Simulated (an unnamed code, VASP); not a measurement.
## Two plane-wave programs on Mg2ZnO3

Contents of INCAR:

```
PREC = Accurate
ENCUT = 520
EDIFF = 1E-7
ISMEAR = 0
SIGMA = 0.1
LREAL = F
LASPH = T
NELM = 80
ALGO = Normal
ISIF = 2
LWAVE = F
LCHARG = F
GGA = PE
NBANDS = 26
```

File KPOINTS:

```
Automatic mesh
0
Gamma
  8 8 8
```

POSCAR

```
Mg2ZnO3
1.0
   -1.6471772700      1.6471772700      6.9883812900
    1.6471772700     -1.6471772700      6.9883812900
    1.6471772700      1.6471772700     -6.9883812900
Mg Zn O
2 1 3
Direct
    0.8333333300      0.8333333300      0.0000000000
    0.1666666700      0.1666666700      0.0000000000
    0.5000000000      0.5000000000      0.0000000000
    0.0000000000      0.0000000000      0.0000000000
    0.6666666700      0.6666666700      0.0000000000
    0.3333333300      0.3333333300      0.0000000000
```

Input for the unnamed code:

```yaml
crystal:
  lattice:
    - [-1.64717727, 1.64717727, 6.98838129]
    - [1.64717727, -1.64717727, 6.98838129]
    - [1.64717727, 1.64717727, -6.98838129]
  atoms:
    - { symbol: Mg, position: [0.83333333, 0.83333333, 0.0] }
    - { symbol: Mg, position: [0.16666667, 0.16666667, 0.0] }
    - { symbol: Zn, position: [0.5, 0.5, 0.0] }
    - { symbol: O, position: [0.0, 0.0, 0.0] }
    - { symbol: O, position: [0.66666667, 0.66666667, 0.0] }
    - { symbol: O, position: [0.33333333, 0.33333333, 0.0] }
basis:
  ecutwfc: 420
kpoints:
  mp_grid: { grid: [8, 8, 8] }
hamiltonian:
  xc: pbe
scf:
  occupations: { method: gaussian, width: 0.1 }
  lower_state_search: "off"
output:
  forces: true
  stress: true
  eigenvalues: true
```

Alike in both runs: task single point; functional PBE; k mesh 8 × 8 × 8; occupations gaussian, width 0.1 eV; no spin polarisation.

|  | VASP | unnamed code |
| --- | --- | --- |
| version | VASP 6.6.1 | unnamed code |
| potentials or method | VASP PAW PBE potentials, release 64 (Mg, Zn, O), cutoff 520 eV | scalar-relativistic, plane waves, PAW |
| valence electrons in the cell | 34 | 50 |

|  | VASP | unnamed code | unnamed code less VASP |
| --- | --- | --- | --- |
| gap on the k mesh at the Fermi level (eV) | 0.97 | 1.00 | +0.022 |
| least direct gap on the mesh (eV) | 1.43 | 1.45 | +0.017 |
| pressure (GPa) | -23.1 | -22.9 | +0.27 |
| traceless stress, the component that is largest in VASP (GPa) | -0.09 | -0.09 | -0.004 |
| rms of the force components (eV/Å) | 0.113 | 0.109 | -0.0038 |

Atom by atom the forces differ by 0.008 eV/Å (rms over components). VASP's potentials hold 34 valence electrons a cell and the unnamed code's 50, so a difference there can come from the potentials and not from the codes.

Cost of the runs:

|  | unnamed code | VASP |
| --- | --- | --- |
| wall time | 3.3 s | not given |
| run on | 1 thread | 1 core |
| processor | Intel Xeon 6975P-C (Granite Rapids) | AMD EPYC 9R45 (Zen 5) |
| launch command | `dft run input.yaml --threads 1 --pin off --max-ram 2560MiB --backend cpu --events-out ev --progress --plain --runs-dir out` | `mpirun -np 1 vasp_std > vasp.out` |

Each run was timed once on a shared host, so it is rough. A time includes anything else that the run computed. The unnamed code was a development build.
